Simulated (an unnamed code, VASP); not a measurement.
WC: VASP beside the unnamed code

```
CELL_PARAMETERS angstrom
2.92224 0.00000 0.00000
-1.46112 2.53074 0.00000
0.00000 0.00000 2.84653
ATOMIC_POSITIONS crystal
W 0.00000 0.00000 0.00000
C 0.66667 0.33333 0.50000
```

Alike in both runs: task single point; functional PBE; k mesh 24 × 24 × 20; occupations gaussian, width 0.1 eV; non-collinear spin, spin-orbit coupling.

|  | VASP | unnamed code |
| --- | --- | --- |
| version | VASP 6.6.1 | unnamed code |
| potentials or method | VASP PAW PBE potentials, release 64 (W_sv, C) | plane waves, PAW |
| plane-wave cutoff (eV) | 520 | 420 |
| valence electrons in the cell | 18 | 18 |

```csv
,VASP,unnamed code,unnamed code less VASP
pressure (GPa),1.7,-0.3,-2.09
"traceless stress, the component that is largest in VASP (GPa)",0.19,0.10,-0.097
```

Cost of the runs:

- unnamed code: 266 s of wall time on 1 thread of an AMD EPYC (Zen 3), started by `dft run input.yaml --threads 1 --pin off --max-ram 2560MiB --backend cpu --events-out ev --progress --plain --runs-dir out`.

Each run was timed once on a shared host, so it is rough. A run may also have computed things that aren't shown. The unnamed code was a development build. These times show the scale of the cost.
